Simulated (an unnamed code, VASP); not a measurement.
**MgZn7O8 in VASP and in the unnamed code**

```xyz
16
Lattice="6.4904 0.0000 0.0000 -3.2452 5.6208 0.0000 0.0000 0.0000 5.2022" Properties=species:S:1:pos:R:3 pbc="T T T"
Mg    0.0000    0.0000    2.5979
Zn    0.0000    5.6120    2.5887
Zn   -1.6221    4.6837    0.0015
Zn    1.6221    4.6837    0.0015
Zn   -1.6150    2.8148    2.5887
Zn    1.6150    2.8148    2.5887
Zn    0.0000    1.8742    0.0015
Zn    3.2452    1.8736    5.1936
O     0.0000    0.0000    4.5710
O     3.2452    1.8736    1.9772
O    -1.6208    2.8115    4.5757
O     1.6208    2.8115    4.5757
O     0.0000    5.6187    4.5757
O    -1.6323    4.6897    1.9823
O     1.6323    4.6897    1.9823
O     0.0000    1.8624    1.9823
```

Alike in both runs: task electric field gradients; functional r2SCAN; k mesh 4 × 4 × 5; occupations fermi-dirac, width 0.02 eV; no spin polarisation.

|  | VASP | unnamed code |
| --- | --- | --- |
| version | VASP 6.6.1 | unnamed code |
| potentials or method | VASP PAW PBE potentials, release 64 (Mg, Zn, O) | plane-wave PAW, scalar-relativistic |
| plane-wave cutoff (eV) | 520 | 500 |
| valence electrons in the cell | 134 | 142 |

```tsv
	VASP	unnamed code	unnamed code less VASP
gap on the k mesh at the Fermi level (eV)	1.53	1.54	+0.004
pressure (GPa)	0.1	-0.7	-0.80
traceless stress, the component that is largest in VASP (GPa)	0.16	0.10	-0.069
rms of the force components (eV/Å)	0.016	0.011	-0.0050
size of Vzz on the site where it differs most (V/Å²)	35.5	34.1	-1.35
```

VASP's potentials were made for PBE, not for r2SCAN. Atom by atom the forces differ by 0.024 eV/Å (rms over components). VASP's potentials hold 134 valence electrons a cell and the unnamed code's 142, so a difference there can come from the potentials and not from the codes.

Time and hardware:

|  | VASP | unnamed code |
| --- | --- | --- |
| wall time | not given | 34 s |
| run on | 1 core | 1 thread |
| processor | Intel Xeon Platinum 8559C (Emerald Rapids) | Intel Xeon 6975P-C (Granite Rapids) |
| launch command | `mpirun -np 1 vasp_std > vasp.out` | `dft run input.yaml --threads 1 --pin off --max-ram 2560MiB --backend cpu --events-out ev --progress --plain --runs-dir out` |

Each time is that of a single run on a host shared with other jobs, which can slow it. A time includes anything else that the run computed. The unnamed code was a development build. These times show the scale of the cost.
